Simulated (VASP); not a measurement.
# GaAs (F-43m) in VASP: notebook

GaAs is run at these levels: PBE; tasks: single point.

All numbers are computed with VASP 6.6.1; they aren't measurements. Logs are shortened: lines on timing, memory, paths and dates and some standing lists are left out, and cuts for length are marked.

## 1. The cell of the first run

Symmetry: F-43m, No. 216, cubic system. The conventional cell has a = 5.745 Å, b = 5.745 Å, c = 5.745 Å, α = 90.00°, β = 90.00°, γ = 90.00°. Ga (site symmetry -43m) has 4 As at 2.49 Å within 3.3 Å. As (site symmetry -43m) has 4 Ga at 2.49 Å within 3.3 Å.

## 2. Single point, PBE

Input file INCAR:

```
SYSTEM = GaAs
PREC = Accurate
ENCUT = 500
EDIFF = 1E-6
ISMEAR = 0
SIGMA = 0.01
LREAL = .False.
LASPH = .True.
NELM = 120
ALGO = Normal
ISIF = 2
LWAVE = .False.
LCHARG = .False.
GGA = PE
NBANDS = 16
GGA_COMPAT = .False.
```

Input file KPOINTS:

```
regular mesh
0
Gamma
  10 10 10
  0 0 0
```

Input file POSCAR:

```
GaAs
1.0
    0.0000000000      2.8725648354      2.8725648354
    2.8725648354      0.0000000000      2.8725648354
    2.8725648354      2.8725648354      0.0000000000
Ga As
1 1
Direct
    0.0000000000      0.0000000000      0.0000000000
    0.2500000000      0.2500000000      0.2500000000
```

Potentials or basis: VASP PAW PBE potentials, release 64 (Ga_d, As).

Started as:

```console
$ cat potpaw_PBE.64/Ga_d/POTCAR potpaw_PBE.64/As/POTCAR > POTCAR
$ mpirun -np 1 vasp_std > vasp.out
```

OUTCAR:

```text
SYSTEM = GaAs
   PREC = Accurate
   ENCUT = 500
   EDIFF = 1E-6
   ISMEAR = 0
   LREAL = .False.
   LASPH = .True.
   NELM = 120
   ISIF = 2
   GGA = PE

 ion  position               nearest neighbor table
   1  0.000  0.000  0.000-   2 2.49   2 2.49   2 2.49   2 2.49
   2  0.250  0.250  0.250-   1 2.49   1 2.49   1 2.49   1 2.49

  LATTYP: Found a face centered cubic cell.
 ALAT       =     5.7451296708

  Lattice vectors:

 A1 = (   0.0000000000,   2.8725648354,   2.8725648354)
 A2 = (   2.8725648354,   0.0000000000,   2.8725648354)
 A3 = (   2.8725648354,   2.8725648354,   0.0000000000)

Analysis of symmetry for initial positions (statically):
=====================================================================
 Subroutine PRICEL returns:
 Original cell was already a primitive cell.

 Routine SETGRP: Setting up the symmetry group for a
 face centered cubic supercell.

 Subroutine GETGRP returns: Found 24 space group operations
 (whereof 24 operations were pure point group operations)
 out of a pool of 48 trial point group operations.

The static configuration has the point symmetry T_d .

Analysis of symmetry for dynamics (positions and initial velocities):
=====================================================================
 Subroutine PRICEL returns:
 Original cell was already a primitive cell.

 Routine SETGRP: Setting up the symmetry group for a
 face centered cubic supercell.

 Subroutine GETGRP returns: Found 24 space group operations
 (whereof 24 operations were pure point group operations)
 out of a pool of 48 trial point group operations.

The dynamic configuration has the point symmetry T_d .

 Subroutine INISYM returns: Found 24 space group operations
 (whereof 24 operations are pure point group operations),
 and found     1 'primitive' translations

----------------------------------------------------------------------------------------

                                     Primitive cell

  volume of cell :      47.4067

  direct lattice vectors                    reciprocal lattice vectors
     0.000000000  2.872564835  2.872564835    -0.174060475  0.174060475  0.174060475
     2.872564835  0.000000000  2.872564835     0.174060475 -0.174060475  0.174060475
     2.872564835  2.872564835  0.000000000     0.174060475  0.174060475 -0.174060475

  length of vectors
     4.062420149  4.062420149  4.062420149     0.301481586  0.301481586  0.301481586

  position of ions in fractional coordinates (direct lattice)
     0.000000000  0.000000000  0.000000000
     0.250000000  0.250000000  0.250000000

  ion indices of the primitive-cell ions
   primitive index   ion index
                 1           1
                 2           2

----------------------------------------------------------------------------------------

 KPOINTS: regular mesh

Automatic generation of k-mesh.
 Grid dimensions read from file:
 generate k-points for:   10   10   10

 Generating k-lattice:

  Cartesian coordinates                     Fractional coordinates (reciprocal lattice)
    -0.017406048  0.017406048  0.017406048     0.100000000  0.000000000  0.000000000
     0.017406048 -0.017406048  0.017406048     0.000000000  0.100000000  0.000000000
     0.017406048  0.017406048 -0.017406048     0.000000000  0.000000000  0.100000000

  Length of vectors
     0.030148159  0.030148159  0.030148159

  Shift w.r.t. Gamma in fractional coordinates (k-lattice)
     0.000000000  0.000000000  0.000000000

 Subroutine IBZKPT returns following result:
 ===========================================

 Found     47 irreducible k-points:

 Following reciprocal coordinates:
            Coordinates               Weight
  0.000000  0.000000  0.000000      1.000000
  0.100000  0.000000  0.000000      8.000000
  0.200000  0.000000  0.000000      8.000000
  0.300000  0.000000  0.000000      8.000000
  0.400000  0.000000  0.000000      8.000000
  0.500000  0.000000  0.000000      4.000000
[... 16 lines left out ...]
  0.300000  0.300000  0.000000      6.000000
  0.400000  0.300000  0.000000     24.000000
 [... further k-points ...]
   k-points           NKPTS =     47   k-points in BZ     NKDIM =     47   number of bands    NBANDS=     16
   number of dos      NEDOS =    301   number of ions     NIONS =      2
   total plane-waves  NPLWV =  27000
   dimension x,y,z NGX =    30 NGY =   30 NGZ =   30
   dimension x,y,z NGXF=    60 NGYF=   60 NGZF=   60
   ions per type =               1   1
   NGX,Y,Z   is equivalent  to a cutoff of  12.28, 12.28, 12.28 a.u.
   NGXF,Y,Z  is equivalent  to a cutoff of  24.55, 24.55, 24.55 a.u.
 SYSTEM =  GaAs
   PREC   = accura    normal or accurate (medium, high low for compatibility)
   ISTART =      0    job   : 0-new  1-cont  2-samecut
   ICHARG =      2    charge: 1-file 2-atom 10-const
   ISPIN  =      1    spin polarized calculation?
   LNONCOLLINEAR =      F non collinear calculations
   LSORBIT =      F    spin-orbit coupling
   LASPH  =      T    aspherical Exc in radial PAW
   ENCUT  =  500.0 eV  36.75 Ry    6.06 a.u.   7.41  7.41  7.41*2*pi/ulx,y,z
   NELM   =    120;   NELMIN=  2; NELMDL= -5     # of ELM steps
   EDIFF  = 0.1E-05   stopping-criterion for ELM
   LREAL  =      F    real-space projection
   EDIFFG = 0.1E-04   stopping-criterion for IOM
   NSW    =      0    number of steps for IOM
   IBRION =     -1    ionic relax: 0-MD 1-quasi-New 2-CG
   NFREE  =      0    steps in history (QN), initial steepest desc. (CG)
   ISIF   =      2    stress and relaxation
   ISYM   =      2    0-nonsym 1-usesym 2-fastsym
   POTIM  = 0.5000    time-step for ionic-motion
   TEBEG  =    0.0;   TEEND  =   0.0 temperature during run
   PSTRESS=    0.0 pullay stress
   NELECT =      18.0000    total number of electrons
   NUPDOWN=      -1.0000    fix difference up-down
   EMIN   =  10.00;   EMAX   =-10.00  energy-range for DOS
   EFERMI =   0.00;   METHOD = LEGACY
   ISMEAR =     0;   SIGMA  =   0.01  broadening in eV -4-tet -1-fermi 0-gaus
   EFERMI_NEDOS =   21; number of points for ismear=-14 and -15
   IALGO  =     38    algorithm
   IMIX   =      4    mixing-type and parameters
     AMIX     =   0.40;   BMIX     =  1.00
     AMIX_MAG =   1.60;   BMIX_MAG =  1.00
  volume/ion in A,a.u.               =      23.70       159.96
  Fermi-wavevector in a.u.,A,eV,Ry     =   1.185457  2.240189 19.120382  1.405308
  Thomas-Fermi vector in A             =   2.321650
   LORBIT       =      0    0 simple, 1 ext, 2 COOP (PROOUT), +10 PAW based schemes
   GGA     = PE    functional components
   LHFCALC =     F    Hartree Fock is set to
   AEXX    =    0.0000 exact exchange contribution
   IVDW    =     0    specifies the selected vdW correction
   LEPSILON=     F    determine dielectric tensor
   LRPA    =     F    only Hartree local field effects (RPA)
 non-spin polarized calculation
 Gauss-broadening in eV      SIGMA  =   0.01
  energy-cutoff  :      500.00
  volume of cell :       47.41
 maximum number of plane-waves:      1243
 NGX is ok and might be reduce to    30

 number of electron      17.9999987 magnetization

 Free energy of the ion-electron system (eV)
  ---------------------------------------------------
  ext. energy  EPLUGINS =         0.00000000
  ---------------------------------------------------
  free energy    TOTEN  =        -8.27512802 eV

  energy without entropy =       -8.27512802  energy(sigma->0) =       -8.27512802

 E-fermi :   3.5621     XC(G=0):  -9.3734

 val. band max:        3.4907159746   @ k =   0.0000   0.0000   0.0000
 cond. band min:       3.6547573273   @ k =   0.0000   0.0000   0.0000
 fundamental gap:      0.1640413527
 Fermi energy:         3.5620607675

 k-point     1 :       0.0000    0.0000    0.0000
  band No.  band energies     occupation
      1     -11.2362      2.00000
      2     -11.2362      2.00000
      3     -11.2362      2.00000
      4     -11.1682      2.00000
      5     -11.1682      2.00000
      6      -8.8998      2.00000
[... 8 lines left out ...]
     15      13.4947      0.00000
     16      13.4947      0.00000

 k-point     2 :       0.1000    0.0000    0.0000
  band No.  band energies     occupation
      1     -11.2432      2.00000
      2     -11.2342      2.00000
      3     -11.2342      2.00000
      4     -11.1682      2.00000
      5     -11.1682      2.00000
      6      -8.7905      2.00000
[... 8 lines left out ...]
     15      12.8634      0.00000
     16      12.8634      0.00000

 k-point     3 :       0.2000    0.0000    0.0000
  band No.  band energies     occupation
      1     -11.2605      2.00000
      2     -11.2294      2.00000
      3     -11.2294      2.00000
      4     -11.1682      2.00000
      5     -11.1682      2.00000
      6      -8.4767      2.00000
[... 8 lines left out ...]
     15      12.3890      0.00000
     16      12.4234      0.00000

 k-point     4 :       0.3000    0.0000    0.0000
  band No.  band energies     occupation
      1     -11.2804      2.00000
      2     -11.2242      2.00000
      3     -11.2242      2.00000
      4     -11.1672      2.00000
      5     -11.1672      2.00000
      6      -8.0090      2.00000
[... 8 lines left out ...]
     15      12.7323      0.00000
     16      12.7323      0.00000
[... 324 lines left out ...]
 k-point    22 :      -0.2000    0.2000    0.0000
  band No.  band energies     occupation
      1     -11.2864      2.00000
      2     -11.2214      2.00000
      3     -11.2197      2.00000
      4     -11.1705      2.00000
      5     -11.1663      2.00000
      6      -7.8470      2.00000
[... 8 lines left out ...]
     15      13.8753      0.00000
     16      14.5498      0.00000

 k-point    23 :       0.3000    0.3000    0.0000
  band No.  band energies     occupation
      1     -11.3021      2.00000
      2     -11.2095      2.00000
      3     -11.2095      2.00000
      4     -11.1809      2.00000
      5     -11.1610      2.00000
      6      -7.6949      2.00000
[... 8 lines left out ...]
     15      14.8947      0.00000
     16      15.6301      0.00000

 k-point    24 :       0.4000    0.3000    0.0000
  band No.  band energies     occupation
      1     -11.3125      2.00000
      2     -11.2057      2.00000
      3     -11.2045      2.00000
      4     -11.1825      2.00000
      5     -11.1600      2.00000
      6      -7.2921      2.00000
[... 8 lines left out ...]
     15      15.5565      0.00000
     16      15.9871      0.00000

 [... further k-points ...]

------------------------ aborting loop because EDIFF is reached ----------------------------------------

  FORCE on cell =-STRESS in cart. coord.  units (eV):
  Direction    XX          YY          ZZ          XY          YZ          ZX
  --------------------------------------------------------------------------------------
  -------------------------------------------------------------------------------------
  Total        0.0433793      0.0433793      0.0433793      0.0000000      0.0000000      0.0000000
  in kB        1.4660652      1.4660652      1.4660652      0.0000000      0.0000000      0.0000000
  external PRESSURE =       1.4660652 kB  Pullay stress =       0.0000000 kB

 VOLUME and BASIS-vectors are now :
 -----------------------------------------------------------------------------
  energy-cutoff  :      500.00
  volume of cell :       47.41
      direct lattice vectors                 reciprocal lattice vectors
     0.000000000  2.872564835  2.872564835    -0.174060475  0.174060475  0.174060475
     2.872564835  0.000000000  2.872564835     0.174060475 -0.174060475  0.174060475
     2.872564835  2.872564835  0.000000000     0.174060475  0.174060475 -0.174060475

 POSITION                                       TOTAL-FORCE (eV/Angst)
 -----------------------------------------------------------------------------------
      0.00000      0.00000      0.00000        -0.000000     -0.000000     -0.000000
      1.43628      1.43628      1.43628         0.000000      0.000000      0.000000
 -----------------------------------------------------------------------------------
    total drift:                                0.000000      0.000000      0.000000

  FREE ENERGIE OF THE ION-ELECTRON SYSTEM (eV)
  ---------------------------------------------------
  free  energy   TOTEN  =        -8.2751280216 eV

  energy  without entropy=       -8.2751280216  energy(sigma->0) =       -8.27512802
```

It used 44 s of CPU time on 1 thread of Intel Xeon 8481C, on a shared host.

What came out:

| Item | Value |
| --- | --- |
| Free energy | -8.2751 eV |
| Pressure | 0.1 GPa |
| Band gap on the k mesh | 0.16 eV |

Levels at points of the mesh, in eV from the valence-band top:
```csv
k point,band 7,band 8,band 9,band 10,band 11,band 12
"(0.00, 0.00, 0.00)",0.00,0.00,0.00,0.16,3.72,3.72
"(0.50, 0.00, 0.00)",-6.38,-1.07,-1.07,0.87,4.62,4.62
"(0.50, 0.50, 0.00)",-6.60,-2.51,-2.51,1.55,1.67,9.79
```

Caveat: semilocal functionals underestimate gaps, and a narrow one can read as zero.

## 3. Single point, PBE

Input file INCAR:

```
PREC = Accurate
ENCUT = 500
EDIFF = 1E-6
ISMEAR = 0
SIGMA = 0.01
LREAL = F
LASPH = T
NELM = 120
ALGO = Normal
ISIF = 2
LWAVE = F
LCHARG = F
GGA = PE
NBANDS = 16
GGA_COMPAT = F
```

Input file KPOINTS:

```
Automatic mesh
0
Gamma
  10 10 10
```

POSCAR is that of step 2.

Potentials or basis: VASP PAW PBE potentials, release 64 (Ga_d, As).

Started as:

```console
$ cat potpaw_PBE.64/Ga_d/POTCAR potpaw_PBE.64/As/POTCAR > POTCAR
$ mpirun -np 1 vasp_std > vasp.out
```

It took 27 s on 1 thread of Intel Xeon (Emerald Rapids), shared host; peak memory 0.19 GiB.

It converged, with:

| Property | Result |
| --- | --- |
| Free energy | -8.2751 eV |
| Pressure | 0.1 GPa |
| Band gap on the k mesh | 0.16 eV |

Levels at points of the mesh, in eV from the valence-band top:
```
           k point  band 5  band 6  band 7  band 8  band 9  band 10  band 11  band 12  band 13  band 14
(0.00, 0.00, 0.00)  -14.66  -12.39    0.00    0.00    0.00     0.16     3.72     3.72     3.72     7.44
(0.50, 0.00, 0.00)  -14.66  -10.77   -6.38   -1.07   -1.07     0.87     4.62     4.62     7.70    10.04
(0.50, 0.50, 0.00)  -14.65  -10.09   -6.60   -2.51   -2.51     1.55     1.67     9.79     9.79    10.55
```

Caveat: semilocal functionals underestimate gaps, and a narrow one can read as zero.
